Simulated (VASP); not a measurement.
# ZrC (Fm-3m) in VASP: a series of runs

Runs on ZrC. Level: PBEsol. Tasks: single point, relaxation of cell and atoms.

All numbers are computed with VASP 6.6.1; they aren't measurements. Logs are shortened: lines on timing, memory, paths and dates and some standing lists are left out, and cuts for length are marked.

### 1 The cell of the first run

Symmetry: Fm-3m, No. 225, cubic system. Conventional cell: a = 4.669 Å, b = 4.669 Å, c = 4.669 Å, α = 90.00°, β = 90.00°, γ = 90.00°. Within 3.1 Å of Zr (site symmetry m-3m) lie 6 C at 2.33 Å. Within 3.1 Å of C (site symmetry m-3m) lie 6 Zr at 2.33 Å.

### 2 Single point, PBEsol

File INCAR:

```
PREC     = Accurate       # precision mode
ENCUT    = 520            # plane-wave cutoff, eV
EDIFF    = 1E-6           # SCF threshold, eV
ISMEAR   = -1             # smearing method
SIGMA    = 0.05           # smearing width, eV
LREAL    = F              # projectors in reciprocal space
LASPH    = T              # aspherical terms in the spheres
NELM     = 100            # most SCF steps
ALGO     = Normal         # electronic algorithm
ISIF     = 2              # what is computed and relaxed
LWAVE    = F              # write WAVECAR
LCHARG   = T              # write CHGCAR
GGA      = PS             # functional
LELF     = T              # ELF
LVHAR    = T            
NBANDS   = 15             # bands
```

File KPOINTS:

```
regular mesh
0
Gamma
  15 15 15
```

File POSCAR:

```
ZrC
1.0
    0.0000000000      2.3344636068      2.3344636068
    2.3344636068      0.0000000000      2.3344636068
    2.3344636068      2.3344636068      0.0000000000
Zr C
1 1
Direct
    0.5000000000      0.5000000000      0.5000000000
    0.0000000000      0.0000000000      0.0000000000
```

Potentials or basis: VASP PAW PBE potentials, release 64 (Zr_sv, C).

Command:

```console
$ cat potpaw_PBE.64/Zr_sv/POTCAR potpaw_PBE.64/C/POTCAR > POTCAR
$ mpirun -np 1 vasp_std > vasp.out
```

OUTCAR:

```text
PREC = Accurate
   ENCUT = 520
   EDIFF = 1E-6
   ISMEAR = -1
   LREAL = F
   LASPH = T
   NELM = 100
   ISIF = 2
   GGA = PS

 ion  position               nearest neighbor table
   1  0.500  0.500  0.500-   2 2.33   2 2.33   2 2.33   2 2.33   2 2.33   2 2.33
   2  0.000  0.000  0.000-   1 2.33   1 2.33   1 2.33   1 2.33   1 2.33   1 2.33

  LATTYP: Found a face centered cubic cell.
 ALAT       =     4.6689272136

  Lattice vectors:

 A1 = (   0.0000000000,   2.3344636068,   2.3344636068)
 A2 = (   2.3344636068,   0.0000000000,   2.3344636068)
 A3 = (   2.3344636068,   2.3344636068,   0.0000000000)

Analysis of symmetry for initial positions (statically):
=====================================================================
 Subroutine PRICEL returns:
 Original cell was already a primitive cell.

 Routine SETGRP: Setting up the symmetry group for a
 face centered cubic supercell.

 Subroutine GETGRP returns: Found 48 space group operations
 (whereof 48 operations were pure point group operations)
 out of a pool of 48 trial point group operations.

The static configuration has the point symmetry O_h .

Analysis of symmetry for dynamics (positions and initial velocities):
=====================================================================
 Subroutine PRICEL returns:
 Original cell was already a primitive cell.

 Routine SETGRP: Setting up the symmetry group for a
 face centered cubic supercell.

 Subroutine GETGRP returns: Found 48 space group operations
 (whereof 48 operations were pure point group operations)
 out of a pool of 48 trial point group operations.

The dynamic configuration has the point symmetry O_h .

 Subroutine INISYM returns: Found 48 space group operations
 (whereof 48 operations are pure point group operations),
 and found     1 'primitive' translations

----------------------------------------------------------------------------------------

                                     Primitive cell

  volume of cell :      25.4443

  direct lattice vectors                    reciprocal lattice vectors
     0.000000000  2.334463607  2.334463607    -0.214181964  0.214181964  0.214181964
     2.334463607  0.000000000  2.334463607     0.214181964 -0.214181964  0.214181964
     2.334463607  2.334463607  0.000000000     0.214181964  0.214181964 -0.214181964

  length of vectors
     3.301430094  3.301430094  3.301430094     0.370974044  0.370974044  0.370974044

  position of ions in fractional coordinates (direct lattice)
     0.500000000  0.500000000  0.500000000
     0.000000000  0.000000000  0.000000000

  ion indices of the primitive-cell ions
   primitive index   ion index
                 1           1
                 2           2

----------------------------------------------------------------------------------------

 KPOINTS: regular mesh

Automatic generation of k-mesh.
 Grid dimensions read from file:
 generate k-points for:   15   15   15

 Generating k-lattice:

  Cartesian coordinates                     Fractional coordinates (reciprocal lattice)
    -0.014278798  0.014278798  0.014278798     0.066666667  0.000000000  0.000000000
     0.014278798 -0.014278798  0.014278798     0.000000000  0.066666667  0.000000000
     0.014278798  0.014278798 -0.014278798     0.000000000  0.000000000  0.066666667

  Length of vectors
     0.024731603  0.024731603  0.024731603

  Shift w.r.t. Gamma in fractional coordinates (k-lattice)
     0.000000000  0.000000000  0.000000000

 Subroutine IBZKPT returns following result:
 ===========================================

 Found    120 irreducible k-points:

 Following reciprocal coordinates:
            Coordinates               Weight
  0.000000  0.000000  0.000000      1.000000
  0.066667  0.000000  0.000000      8.000000
  0.133333  0.000000  0.000000      8.000000
  0.200000  0.000000  0.000000      8.000000
  0.266667  0.000000  0.000000      8.000000
  0.333333  0.000000  0.000000      8.000000
[... 16 lines left out ...]
  0.133333  0.133333  0.000000      6.000000
  0.200000  0.133333  0.000000     24.000000
 [... further k-points ...]
   k-points           NKPTS =    120   k-points in BZ     NKDIM =    120   number of bands    NBANDS=     15
   number of dos      NEDOS =    301   number of ions     NIONS =      2
   total plane-waves  NPLWV =  21952
   dimension x,y,z NGX =    28 NGY =   28 NGZ =   28
   dimension x,y,z NGXF=    56 NGYF=   56 NGZF=   56
   ions per type =               1   1
   NGX,Y,Z   is equivalent  to a cutoff of  14.10, 14.10, 14.10 a.u.
   NGXF,Y,Z  is equivalent  to a cutoff of  28.20, 28.20, 28.20 a.u.
 SYSTEM =  unknown system
   PREC   = accura    normal or accurate (medium, high low for compatibility)
   ISTART =      0    job   : 0-new  1-cont  2-samecut
   ICHARG =      2    charge: 1-file 2-atom 10-const
   ISPIN  =      1    spin polarized calculation?
   LNONCOLLINEAR =      F non collinear calculations
   LSORBIT =      F    spin-orbit coupling
   LASPH  =      T    aspherical Exc in radial PAW
   ENCUT  =  520.0 eV  38.22 Ry    6.18 a.u.   6.14  6.14  6.14*2*pi/ulx,y,z
   NELM   =    100;   NELMIN=  2; NELMDL= -5     # of ELM steps
   EDIFF  = 0.1E-05   stopping-criterion for ELM
   LREAL  =      F    real-space projection
   EDIFFG = 0.1E-04   stopping-criterion for IOM
   NSW    =      0    number of steps for IOM
   IBRION =     -1    ionic relax: 0-MD 1-quasi-New 2-CG
   NFREE  =      0    steps in history (QN), initial steepest desc. (CG)
   ISIF   =      2    stress and relaxation
   ISYM   =      2    0-nonsym 1-usesym 2-fastsym
   POTIM  = 0.5000    time-step for ionic-motion
   TEBEG  =    0.0;   TEEND  =   0.0 temperature during run
   PSTRESS=    0.0 pullay stress
   NELECT =      16.0000    total number of electrons
   NUPDOWN=      -1.0000    fix difference up-down
   EMIN   =  10.00;   EMAX   =-10.00  energy-range for DOS
   EFERMI =   0.00;   METHOD = LEGACY
   ISMEAR =    -1;   SIGMA  =   0.05  broadening in eV -4-tet -1-fermi 0-gaus
   EFERMI_NEDOS =   21; number of points for ismear=-14 and -15
   IALGO  =     38    algorithm
   IMIX   =      4    mixing-type and parameters
     AMIX     =   0.40;   BMIX     =  1.00
     AMIX_MAG =   1.60;   BMIX_MAG =  1.00
  volume/ion in A,a.u.               =      12.72        85.85
  Fermi-wavevector in a.u.,A,eV,Ry     =   1.402548  2.650431 26.764575  1.967141
  Thomas-Fermi vector in A             =   2.525299
   LORBIT       =      0    0 simple, 1 ext, 2 COOP (PROOUT), +10 PAW based schemes
   GGA     = PS    functional components
   LHFCALC =     F    Hartree Fock is set to
   AEXX    =    0.0000 exact exchange contribution
   IVDW    =     0    specifies the selected vdW correction
   LEPSILON=     F    determine dielectric tensor
   LRPA    =     F    only Hartree local field effects (RPA)
 non-spin polarized calculation
  energy-cutoff  :      520.00
  volume of cell :       25.44
 maximum number of plane-waves:       701
 NGX is ok and might be reduce to    28

 number of electron      16.0000000 magnetization

 Free energy of the ion-electron system (eV)
  ---------------------------------------------------
  ext. energy  EPLUGINS =         0.00000000
  ---------------------------------------------------
  free energy    TOTEN  =       -20.57418804 eV

  energy without entropy =      -20.57173417  energy(sigma->0) =      -20.57296111

 E-fermi :   9.7159     XC(G=0): -12.3796

 val. band max:        9.6934268764   @ k =   0.3333   0.2667   0.0000
 cond. band min:       9.7368960606   @ k =   0.4000   0.3333   0.0000
 fundamental gap:      0.0434691842
 Fermi energy:         9.7158890352

 k-point     1 :       0.0000    0.0000    0.0000
  band No.  band energies     occupation
      1     -38.1703      2.00000
      2     -15.8974      2.00000
      3     -15.8974      2.00000
      4     -15.8974      2.00000
      5      -1.6257      2.00000
      6      10.6829      0.00000
      7      10.6829      0.00000
      8      10.6829      0.00000
      9      10.7895      0.00000
     10      10.7895      0.00000
     11      10.7895      0.00000
     12      12.5901      0.00000
     13      12.5901      0.00000
     14      17.2516      0.00000
     15      20.1460      0.00000

 k-point     2 :       0.0667    0.0000    0.0000
  band No.  band energies     occupation
      1     -38.1655      2.00000
      2     -15.9413      2.00000
      3     -15.9012      2.00000
      4     -15.9012      2.00000
      5      -1.5194      2.00000
      6       9.8434      0.14488
      7      10.0650      0.00185
      8      10.0650      0.00185
      9      11.0331      0.00000
     10      11.0331      0.00000
     11      11.3962      0.00000
     12      13.1809      0.00000
     13      13.1809      0.00000
     14      17.4701      0.00000
     15      20.4354      0.00000

 k-point     3 :       0.1333    0.0000    0.0000
  band No.  band energies     occupation
      1     -38.1518      2.00000
      2     -16.0635      2.00000
      3     -15.9118      2.00000
      4     -15.9118      2.00000
      5      -1.2137      2.00000
      6       8.8060      2.00000
      7       9.2141      1.99991
      8       9.2141      1.99991
      9      11.3612      0.00000
     10      11.3612      0.00000
     11      11.8460      0.00000
     12      14.3407      0.00000
     13      14.3407      0.00000
     14      18.0268      0.00000
     15      21.2242      0.00000
[... 343 lines left out ...]
 k-point    23 :       0.1333    0.1333    0.0000
  band No.  band energies     occupation
      1     -38.1456      2.00000
      2     -16.0514      2.00000
      3     -15.9494      2.00000
      4     -15.9494      2.00000
      5      -1.1115      2.00000
      6       8.0249      2.00000
      7       9.6114      1.77973
      8       9.6114      1.77973
      9      10.0977      0.00097
     10      12.6473      0.00000
     11      12.6473      0.00000
     12      12.8296      0.00000
     13      15.0322      0.00000
     14      18.5874      0.00000
     15      21.5764      0.00000

 k-point    24 :       0.2000    0.1333    0.0000
  band No.  band energies     occupation
      1     -38.1305      2.00000
      2     -16.1638      2.00000
      3     -15.9745      2.00000
      4     -15.9644      2.00000
      5      -0.8092      2.00000
      6       7.3359      2.00000
      7       8.9948      2.00000
      8       9.2640      1.99976
      9      10.2573      0.00004
     10      12.7149      0.00000
     11      13.1245      0.00000
     12      13.7783      0.00000
     13      15.7643      0.00000
     14      19.3226      0.00000
     15      22.3917      0.00000

 [... further k-points ...]

------------------------ aborting loop because EDIFF is reached ----------------------------------------

  FORCE on cell =-STRESS in cart. coord.  units (eV):
  Direction    XX          YY          ZZ          XY          YZ          ZX
  --------------------------------------------------------------------------------------
  -------------------------------------------------------------------------------------
  Total        0.0589773      0.0589773      0.0589773      0.0000000     -0.0000000      0.0000000
  in kB        3.7136776      3.7136776      3.7136776      0.0000000     -0.0000000      0.0000000
  external PRESSURE =       3.7136776 kB  Pullay stress =       0.0000000 kB

 VOLUME and BASIS-vectors are now :
 -----------------------------------------------------------------------------
  energy-cutoff  :      520.00
  volume of cell :       25.44
      direct lattice vectors                 reciprocal lattice vectors
     0.000000000  2.334463607  2.334463607    -0.214181964  0.214181964  0.214181964
     2.334463607  0.000000000  2.334463607     0.214181964 -0.214181964  0.214181964
     2.334463607  2.334463607  0.000000000     0.214181964  0.214181964 -0.214181964

 POSITION                                       TOTAL-FORCE (eV/Angst)
 -----------------------------------------------------------------------------------
      2.33446      2.33446      2.33446         0.000000      0.000000     -0.000000
      0.00000      0.00000      0.00000         0.000000     -0.000000      0.000000
 -----------------------------------------------------------------------------------
    total drift:                                0.000000      0.000000      0.000000

  FREE ENERGIE OF THE ION-ELECTRON SYSTEM (eV)
  ---------------------------------------------------
  free  energy   TOTEN  =       -20.5741880388 eV

  energy  without entropy=      -20.5717341728  energy(sigma->0) =      -20.57296111
```

Run time: 50 s. Hardware: 1 thread of Oxide Virtual Turin-like, shared host; peak memory 0.15 GiB.

What came out:

```
Free energy            : -20.5742 eV
Pressure               : 0.4 GPa
Band gap on the k mesh : zero (bands 8 and 9 overlap by 1.32 eV)
```

Caveat: the PAW data sets were made with another functional, which shifts forces and pressure a little.

### 3 Relaxation of cell and atoms, PBEsol

This run uses another cell than the first one, of 13.23 Å³/atom.

File INCAR:

```
SYSTEM = ZrC
  PREC = Accurate
  ENCUT = 600
  EDIFF = 1E-7
  ISMEAR = -1
  SIGMA = 0.05
  LREAL = .FALSE.
  LASPH = .TRUE.
  NELM = 80
  ALGO = Normal
  ISIF = 3
  LWAVE = .FALSE.
  LCHARG = .FALSE.
  GGA = PS
  IBRION = 2
  NSW = 80
  EDIFFG = -0.01
```

File KPOINTS:

```
Automatic mesh
0
G
  15 15 15
  0 0 0
```

File POSCAR:

```
ZrC
1.0
    0.0000000000      2.3650000000      2.3650000000
    2.3650000000      0.0000000000      2.3650000000
    2.3650000000      2.3650000000      0.0000000000
Zr C
1 1
Direct
    0.5000000000      0.5000000000      0.5000000000
    0.0000000000      0.0000000000      0.0000000000
```

Potentials or basis: VASP PAW PBE potentials, release 64 (Zr_sv, C).

Command:

```console
$ cat potpaw_PBE.64/Zr_sv/POTCAR potpaw_PBE.64/C/POTCAR > POTCAR
$ mpirun -np 1 vasp_std > vasp.out
```

Wall time 2 min (1 thread of Oxide Virtual Turin-like, shared host); peak memory 0.17 GiB.

Results (log left out):

| Item | Value |
| --- | --- |
| Free energy | -20.5761 eV |
| Relaxed volume | 12.74 Å³/atom |
| Relaxed cell | a = 3.303 Å, b = 3.303 Å, c = 3.303 Å, α = 60.00°, β = 60.00°, γ = 60.00° |
| Space group after relaxing (to 0.1 Å) | Fm-3m (No. 225) |
| Energy gained by relaxing | 13.0 meV/atom |
| Ionic steps | 4 |
| Pressure after relaxing | 0.0 GPa |
| Band gap on the k mesh | zero (bands 8 and 9 overlap by 1.32 eV) |

The path:
| step | energy change (eV) | largest force (eV/Å) | pressure (GPa) | volume (Å³) |
| --- | --- | --- | --- | --- |
| 1 | 0.0000 | 0.0000 | -8.24 | 26.46 |
| 2 | 0.0501 | 0.0000 | 16.69 | 23.93 |
| 3 | -0.0261 | 0.0000 | -0.16 | 25.49 |
| 4 | -0.0261 | 0.0000 | 0.01 | 25.47 |

Final structure:
```
Zr C
1.0
     0.00000    2.33537    2.33537
     2.33537    0.00000    2.33537
     2.33537    2.33537    0.00000
Zr C
1 1
Direct
  0.50000 0.50000 0.50000
  0.00000 0.00000 0.00000
```

Levels at points of the mesh, in eV from the Fermi level:
| k point | band 4 | band 5 | band 6 | band 7 | band 8 | band 9 | band 10 | band 11 | band 12 |
| --- | --- | --- | --- | --- | --- | --- | --- | --- | --- |
| (0.00, 0.00, 0.00) | -25.62 | -11.34 | 0.97 | 0.97 | 0.97 | 1.07 | 1.07 | 1.07 | 2.87 |

Caveat: the PAW data sets were made with another functional, which shifts forces and pressure a little.

The gap in the log of VASP goes by the Fermi energy; the results here count the filled bands.